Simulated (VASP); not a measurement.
# TaTe in VASP: further runs, part 2 of 2

VASP 6.6.1. The steps go on from the part before.

**4. Single point, PBEsol, collinear spin (31.49 Å³/atom)**

This run uses another cell than the first one, of 31.49 Å³/atom.

INCAR reads:

```
ALGO = Normal ; EDIFF = 1E-6
ENCUT = 520 ; GGA = PS
ISIF = 2 ; ISMEAR = 0
ISPIN = 2 ; LASPH = True
LCHARG = False ; LMAXMIX = 4
LORBIT = 11 ; LREAL = False
LWAVE = False ; MAGMOM = 1.3 0
NBANDS = 20 ; NELM = 150
PREC = Accurate ; SIGMA = 0.05
```

KPOINTS reads:

```
k-points
0
Gamma
  8 8 8
```

POSCAR reads:

```
TaTe
1.0
    0.0000000000      3.1578693666      3.1578693666
    3.1578693666      0.0000000000      3.1578693666
    3.1578693666      3.1578693666      0.0000000000
Ta Te
1 1
Direct
    0.0000000000      0.0000000000      0.0000000000
    0.2500000000      0.2500000000      0.2500000000
```

Potentials or basis: VASP PAW PBE potentials, release 64 (Ta_pv, Te).

Launch:

```bash
$ cat potpaw_PBE.64/Ta_pv/POTCAR potpaw_PBE.64/Te/POTCAR > POTCAR
$ mpirun -np 1 vasp_std > vasp.out
```

OUTCAR:

```text
EDIFF = 1E-6
   ENCUT = 520
   GGA = PS
   ISIF = 2
   ISMEAR = 0
   ISPIN = 2
   LASPH = True
   LORBIT = 11
   LREAL = False
   NELM = 150
   PREC = Accurate

 ion  position               nearest neighbor table
   1  0.000  0.000  0.000-   2 2.73   2 2.73   2 2.73   2 2.73
   2  0.250  0.250  0.250-   1 2.73   1 2.73   1 2.73   1 2.73

  LATTYP: Found a face centered cubic cell.
 ALAT       =     6.3157387332

  Lattice vectors:

 A1 = (   0.0000000000,   3.1578693666,   3.1578693666)
 A2 = (   3.1578693666,   0.0000000000,   3.1578693666)
 A3 = (   3.1578693666,   3.1578693666,   0.0000000000)

Analysis of symmetry for initial positions (statically):
=====================================================================
 Subroutine PRICEL returns:
 Original cell was already a primitive cell.

 Routine SETGRP: Setting up the symmetry group for a
 face centered cubic supercell.

 Subroutine GETGRP returns: Found 24 space group operations
 (whereof 24 operations were pure point group operations)
 out of a pool of 48 trial point group operations.

The static configuration has the point symmetry T_d .

Analysis of symmetry for dynamics (positions and initial velocities):
=====================================================================
 Subroutine PRICEL returns:
 Original cell was already a primitive cell.

 Routine SETGRP: Setting up the symmetry group for a
 face centered cubic supercell.

 Subroutine GETGRP returns: Found 24 space group operations
 (whereof 24 operations were pure point group operations)
 out of a pool of 48 trial point group operations.

The dynamic configuration has the point symmetry T_d .

Analysis of structural, dynamic, and magnetic symmetry:
=====================================================================
 Subroutine PRICEL returns:
 Original cell was already a primitive cell.

 Routine SETGRP: Setting up the symmetry group for a
 face centered cubic supercell.

 Subroutine GETGRP returns: Found 24 space group operations
 (whereof 24 operations were pure point group operations)
 out of a pool of 48 trial point group operations.

The overall configuration has the point symmetry T_d .

 Subroutine INISYM returns: Found 24 space group operations
 (whereof 24 operations are pure point group operations),
 and found     1 'primitive' translations

----------------------------------------------------------------------------------------

                                     Primitive cell

  volume of cell :      62.9814

  direct lattice vectors                    reciprocal lattice vectors
     0.000000000  3.157869367  3.157869367    -0.158334605  0.158334605  0.158334605
     3.157869367  0.000000000  3.157869367     0.158334605 -0.158334605  0.158334605
     3.157869367  3.157869367  0.000000000     0.158334605  0.158334605 -0.158334605

  length of vectors
     4.465901686  4.465901686  4.465901686     0.274243581  0.274243581  0.274243581

  position of ions in fractional coordinates (direct lattice)
     0.000000000  0.000000000  0.000000000
     0.250000000  0.250000000  0.250000000

  ion indices of the primitive-cell ions
   primitive index   ion index
                 1           1
[... 65 lines left out ...]
   ISTART =      0    job   : 0-new  1-cont  2-samecut
   ICHARG =      2    charge: 1-file 2-atom 10-const
   ISPIN  =      2    spin polarized calculation?
   LNONCOLLINEAR =      F non collinear calculations
   LSORBIT =      F    spin-orbit coupling
   LASPH  =      T    aspherical Exc in radial PAW
   ENCUT  =  520.0 eV  38.22 Ry    6.18 a.u.   8.30  8.30  8.30*2*pi/ulx,y,z
   NELM   =    150;   NELMIN=  2; NELMDL= -5     # of ELM steps
   EDIFF  = 0.1E-05   stopping-criterion for ELM
   LREAL  =      F    real-space projection
   EDIFFG = 0.1E-04   stopping-criterion for IOM
   NSW    =      0    number of steps for IOM
   IBRION =     -1    ionic relax: 0-MD 1-quasi-New 2-CG
   NFREE  =      0    steps in history (QN), initial steepest desc. (CG)
   ISIF   =      2    stress and relaxation
   ISYM   =      2    0-nonsym 1-usesym 2-fastsym
   POTIM  = 0.5000    time-step for ionic-motion
   TEBEG  =    0.0;   TEEND  =   0.0 temperature during run
   PSTRESS=    0.0 pullay stress
   NELECT =      17.0000    total number of electrons
   NUPDOWN=      -1.0000    fix difference up-down
   EMIN   =  10.00;   EMAX   =-10.00  energy-range for DOS
   EFERMI =   0.00;   METHOD = LEGACY
   ISMEAR =     0;   SIGMA  =   0.05  broadening in eV -4-tet -1-fermi 0-gaus
   EFERMI_NEDOS =   21; number of points for ismear=-14 and -15
   IALGO  =     38    algorithm
   IMIX   =      4    mixing-type and parameters
     AMIX     =   0.40;   BMIX     =  1.00
     AMIX_MAG =   1.60;   BMIX_MAG =  1.00
  volume/ion in A,a.u.               =      31.49       212.51
  Fermi-wavevector in a.u.,A,eV,Ry     =   1.058003  1.999336 15.229964  1.119371
  Thomas-Fermi vector in A             =   2.193297
   LORBIT       =     11    0 simple, 1 ext, 2 COOP (PROOUT), +10 PAW based schemes
   GGA     = PS    functional components
   LHFCALC =     F    Hartree Fock is set to
   AEXX    =    0.0000 exact exchange contribution
   IVDW    =     0    specifies the selected vdW correction
   LEPSILON=     F    determine dielectric tensor
   LRPA    =     F    only Hartree local field effects (RPA)
 spin polarized calculation
 Gauss-broadening in eV      SIGMA  =   0.05
  energy-cutoff  :      520.00
  volume of cell :       62.98
 maximum number of plane-waves:      1719
 NGX is ok and might be reduce to    36
   NGX = 17   NGY = 17   NGZ = 17

 number of electron      17.0000001 magnetization       1.9824971

 Free energy of the ion-electron system (eV)
  ---------------------------------------------------
  ext. energy  EPLUGINS =         0.00000000
  ---------------------------------------------------
  free energy    TOTEN  =       -13.97009260 eV

  energy without entropy =      -13.96586829  energy(sigma->0) =      -13.96798045

 E-fermi :   4.5601     XC(G=0):  -9.4846

 val. band max:        4.5503074546   @ k =   0.5000   0.3750   0.0000
 cond. band min:       4.5613622872   @ k =   0.3750   0.3750   0.0000
 fundamental gap:      0.0110548326
 Fermi energy:         4.5601225048

 spin component 1

 k-point     1 :       0.0000    0.0000    0.0000
  band No.  band energies     occupation
      1     -30.6273      1.00000
      2     -30.6273      1.00000
      3     -30.6273      1.00000
      4      -8.2578      1.00000
      5       0.5100      1.00000
      6       0.5100      1.00000
[... 541 lines left out ...]
     19      15.7499      0.00000
     20      17.2390      0.00000

 [... further k-points ...]

 spin component 2

 k-point     1 :       0.0000    0.0000    0.0000
  band No.  band energies     occupation
      1     -29.8096      1.00000
      2     -29.8096      1.00000
      3     -29.8096      1.00000
      4      -8.0909      1.00000
      5       0.9122      1.00000
      6       0.9122      1.00000
[... 541 lines left out ...]
     19      16.2625      0.00000
     20      17.6825      0.00000

 [... further k-points ...]

------------------------ aborting loop because EDIFF is reached ----------------------------------------

  FORCE on cell =-STRESS in cart. coord.  units (eV):
  Direction    XX          YY          ZZ          XY          YZ          ZX
  --------------------------------------------------------------------------------------
  -------------------------------------------------------------------------------------
  Total       -1.1096805     -1.1096805     -1.1096805      0.0000000      0.0000000      0.0000000
  in kB      -28.2290376    -28.2290376    -28.2290376      0.0000000      0.0000000      0.0000000
  external PRESSURE =     -28.2290376 kB  Pullay stress =       0.0000000 kB

 VOLUME and BASIS-vectors are now :
 -----------------------------------------------------------------------------
  energy-cutoff  :      520.00
  volume of cell :       62.98
      direct lattice vectors                 reciprocal lattice vectors
     0.000000000  3.157869367  3.157869367    -0.158334605  0.158334605  0.158334605
     3.157869367  0.000000000  3.157869367     0.158334605 -0.158334605  0.158334605
     3.157869367  3.157869367  0.000000000     0.158334605  0.158334605 -0.158334605

 POSITION                                       TOTAL-FORCE (eV/Angst)
 -----------------------------------------------------------------------------------
      0.00000      0.00000      0.00000         0.000000      0.000000      0.000000
      1.57893      1.57893      1.57893        -0.000000     -0.000000     -0.000000
 -----------------------------------------------------------------------------------
    total drift:                                0.000000      0.000000      0.000000

  FREE ENERGIE OF THE ION-ELECTRON SYSTEM (eV)
  ---------------------------------------------------
  free  energy   TOTEN  =       -13.9700925987 eV

  energy  without entropy=      -13.9658682920  energy(sigma->0) =      -13.96798045

 total charge

# of ion       s       p       d       tot
------------------------------------------
    1        0.282   6.062   2.429   8.772
    2        1.326   2.084   0.095   3.505
--------------------------------------------------
tot          1.608   8.146   2.524  12.278

 magnetization (x)

# of ion       s       p       d       tot
------------------------------------------
    1        0.046   0.012   1.282   1.341
    2       -0.012  -0.066   0.052  -0.026
--------------------------------------------------
tot          0.034  -0.054   1.334   1.314
```

stdout:

```text
POSCAR found type information on POSCAR TaTe
 POSCAR found :  2 types and       2 ions
 scaLAPACK will be used
 -----------------------------------------------------------------------------
|                                                                             |
|                                                                             |
|     You enforced a specific xc type in the INCAR file but a different       |
|     I HOPE YOU KNOW WHAT YOU ARE DOING!                                     |
|                                                                             |
 -----------------------------------------------------------------------------

 LDA part: xc-table for (Slater+PW92), standard interpolation
 POSCAR, INCAR and KPOINTS ok, starting setup
 FFT: planning ... GRIDC
 FFT: planning ... GRID_SOFT
 FFT: planning ... GRID
 WAVECAR not read
 entering main loop
```

It took 64 s on 1 thread of Intel Xeon Platinum 8488C (Sapphire Rapids), shared host; peak memory 0.27 GiB.

What came out:

* Free energy: -13.9701 eV
* Pressure: -2.8 GPa
* Net moment: 1.98 μB per cell
* Site moments: Ta +1.34; Te -0.03 μB
* Valence electrons inside the program's atomic spheres: Ta 8.77; Te 3.50

Caveat: the PAW data sets were made with another functional, which shifts forces and pressure a little; spin-orbit coupling is left out, which moves the levels of the heavy elements.

**5. Single point, PBEsol, collinear spin**

This run uses another cell than the first one, of 29.67 Å³/atom.

INCAR reads:

```
SYSTEM = TaTe
PREC = Accurate ; ENCUT = 520
EDIFF = 1E-6 ; ISMEAR = 0
SIGMA = 0.05 ; LREAL = .FALSE.
LASPH = .TRUE. ; NELM = 150
ALGO = Normal ; ISIF = 2
LWAVE = .FALSE. ; LCHARG = .FALSE.
ISPIN = 2 ; MAGMOM = 1.29 0
LORBIT = 11 ; LMAXMIX = 4
GGA = PS ; NBANDS = 20
```

KPOINTS reads:

```
Automatic mesh
0
G
  8 8 8
  0 0 0
```

POSCAR reads:

```
TaTe
1.0
    0.0000000000      3.0545163649      3.1168534336
    3.1168534336      0.0000000000      3.1168534336
    3.1168534336      3.0545163649      0.0000000000
Ta Te
1 1
Direct
    0.0000000000      0.0000000000      0.0000000000
    0.2500000000      0.2500000000      0.2500000000
```

Launch:

```bash
$ cat potpaw_PBE.64/Ta_pv/POTCAR potpaw_PBE.64/Te/POTCAR > POTCAR
$ mpirun -np 1 vasp_std > vasp.out
```

Run time: 84 s. Hardware: 1 thread of Intel Xeon Platinum 8488C (Sapphire Rapids), shared host; peak memory 0.29 GiB.

The run converged. Its results:

```
Free energy                                           : -13.9859 eV
Pressure                                              : 1.3 GPa
Net moment                                            : 1.77 μB per cell
Site moments                                          : Ta +1.21; Te -0.01 μB
Valence electrons inside the program's atomic spheres : Ta 8.84; Te 3.56
```

Stress tensor (GPa, compression positive):
```
1.34 0.00 0.00
0.00 1.15 0.00
0.00 0.00 1.34
```

Levels at points of the mesh, in eV from the Fermi level:
Spin up:
```
           k point  band 5  band 6  band 7  band 8  band 9  band 10  band 11  band 12  band 13  band 14
(0.00, 0.00, 0.00)   -4.23   -4.23   -4.21   -0.54   -0.44     0.77     4.34     4.34     4.44     5.41
(0.50, 0.00, 0.00)   -5.70   -4.00   -3.91   -0.31   -0.20    -0.18     2.00     2.06     2.72     7.41
(0.50, 0.50, 0.00)   -6.08   -3.48   -3.44   -1.46   -0.81     0.14     0.72     0.72     5.61     5.82
(0.50, 0.00, 0.50)   -6.01   -3.54   -3.54   -1.41   -0.80     0.13     0.73     0.73     5.52     5.74
```
Spin down:
| k point | band 5 | band 6 | band 7 | band 8 | band 9 | band 10 | band 11 | band 12 |
| --- | --- | --- | --- | --- | --- | --- | --- | --- |
| (0.00, 0.00, 0.00) | -3.85 | -3.85 | -3.82 | 0.65 | 0.78 | 1.21 | 4.78 | 4.78 |
| (0.50, 0.00, 0.00) | -5.33 | -3.60 | -3.51 | 0.45 | 0.95 | 0.95 | 2.58 | 2.63 |
| (0.50, 0.50, 0.00) | -5.61 | -3.20 | -3.17 | -0.91 | 0.23 | 1.46 | 1.47 | 1.47 |
| (0.50, 0.00, 0.50) | -5.55 | -3.27 | -3.27 | -0.85 | 0.26 | 1.44 | 1.48 | 1.48 |

Caveat: the PAW data sets were made with another functional, which shifts forces and pressure a little; spin-orbit coupling is left out, which moves the levels of the heavy elements.

**6. Single point, PBEsol, collinear spin (atom 1 (Ta) moved 0.08 Å along y)**

INCAR reads:

```
SYSTEM = TaTe
PREC     = Accurate       ! precision mode
ENCUT    = 520            ! plane-wave cutoff, eV
EDIFF    = 1E-6           ! SCF threshold, eV
ISMEAR   = 0              ! smearing method
SIGMA    = 0.05           ! smearing width, eV
LREAL    = .FALSE.        ! projectors in reciprocal space
LASPH    = .TRUE.         ! aspherical terms in the spheres
NELM     = 150            ! most SCF steps
ALGO     = Normal         ! electronic algorithm
ISIF     = 2              ! what is computed and relaxed
LWAVE    = .FALSE.        ! write WAVECAR
LCHARG   = .FALSE.        ! write CHGCAR
ISPIN    = 2              ! spin polarisation
MAGMOM   = 1.29 0         ! initial moments
LORBIT   = 11             ! projections on sites
LMAXMIX  = 4              ! l up to which the mixer works
GGA      = PS             ! functional
NBANDS   = 20             ! bands
```

KPOINTS is that of step 5.

POSCAR reads:

```
TaTe
1.0
    0.0000000000      3.1168534336      3.1168534336
    3.1168534336      0.0000000000      3.1168534336
    3.1168534336      3.1168534336      0.0000000000
Ta Te
1 1
Direct
    0.0128334556     -0.0128334556      0.0128334556
    0.2500000000      0.2500000000      0.2500000000
```

Potentials or basis: VASP PAW PBE potentials, release 64 (Ta_pv, Te).

Launch:

```bash
$ cat potpaw_PBE.64/Ta_pv/POTCAR potpaw_PBE.64/Te/POTCAR > POTCAR
$ mpirun -np 1 vasp_std > vasp.out
```

It took 4.5 min on 1 thread of Intel Xeon Platinum 8488C (Sapphire Rapids), shared host; peak memory 0.36 GiB.

Results (log left out):

```yaml
Free_energy: -13.9580 eV
Pressure: 0.2 GPa
Largest_force: 0.821 eV/Å
Net_moment: 1.92 μB per cell
Site_moments: Ta +1.30; Te -0.02 μB
Valence_electrons_inside_the_program's_atomic_spheres: Ta 8.82; Te 3.54
```

Forces on the atoms (eV/Å):
```
Ta   0.000 -0.821  0.000
Te   0.000  0.821  0.000
```

Stress tensor (GPa, compression positive):
```
0.28 0.00 3.28
0.00 0.02 0.00
3.28 0.00 0.28
```

Levels at points of the mesh, in eV from the Fermi level:
Spin up:
```csv
k point,band 5,band 6,band 7,band 8,band 9,band 10,band 11,band 12,band 13,band 14
"(0.00, 0.00, 0.00)",-4.27,-4.18,-4.08,-0.51,-0.50,0.65,3.94,4.30,4.57,5.19
"(0.50, 0.00, 0.00)",-5.60,-4.01,-3.98,-0.29,-0.26,-0.10,2.03,2.15,2.59,7.13
"(0.00, 0.50, 0.00)",-5.70,-3.86,-3.81,-0.44,-0.28,-0.16,1.75,1.92,2.68,7.13
"(0.50, 0.50, 0.00)",-6.00,-3.49,-3.47,-1.42,-0.82,0.09,0.69,0.70,5.40,5.65
"(0.50, 0.00, 0.50)",-5.99,-3.57,-3.38,-1.42,-0.83,0.10,0.62,0.77,5.40,5.66
```
Spin down:
```csv
k point,band 5,band 6,band 7,band 8,band 9,band 10,band 11,band 12
"(0.00, 0.00, 0.00)",-3.87,-3.78,-3.67,0.79,0.81,1.14,4.44,4.79
"(0.50, 0.00, 0.00)",-5.20,-3.58,-3.56,0.61,0.96,1.13,2.66,2.79
"(0.00, 0.50, 0.00)",-5.28,-3.43,-3.40,0.36,0.93,1.07,2.39,2.56
"(0.50, 0.50, 0.00)",-5.49,-3.20,-3.18,-0.80,0.31,1.43,1.50,1.61
"(0.50, 0.00, 0.50)",-5.48,-3.28,-3.10,-0.80,0.31,1.46,1.53,1.56
```

Caveat: the cell differs from its parent crystal (atom 1 (Ta) moved 0.08 Å along y); the PAW data sets were made with another functional, which shifts forces and pressure a little; spin-orbit coupling is left out, which moves the levels of the heavy elements.

**7. Summary**

| cell | gap on the mesh (eV) | pressure (GPa) | moment (μB) |
| --- | --- | --- | --- |
| a = 4.348 Å, angles 60.0°, 2 atoms, atomic positions A | none | 3.0 | 1.70 |
| a = 4.437 Å, angles 60.0°, 2 atoms, atomic positions A | none | -1.4 | 1.98 |
| a = 4.466 Å, angles 60.0°, 2 atoms, atomic positions A | none | -2.8 | 1.98 |
| a = 4.364, b = 4.408 Å, angles 59.7, 60.7, 59.7°, 2 atoms, atomic positions A | none | 1.3 | 1.77 |
| a = 4.408 Å, angles 60.0°, 2 atoms, atomic positions B | none | 0.2 | 1.92 |

Alike in all rows: task single point; level PBEsol; potentials or basis VASP PAW PBE potentials, release 64 (Ta_pv, Te); spin collinear; k mesh 8 × 8 × 8; cutoff (eV) 520; smearing gaussian 0.05 eV.

Caveats: the PAW data sets were made with another functional, which shifts forces and pressure a little; spin-orbit coupling is left out, which moves the levels of the heavy elements; the cell stands under pressure (at least some runs).

Absolute energies hang on the potentials; compare differences alone.

The gap in the log of VASP goes by the Fermi energy; the results here count the filled bands.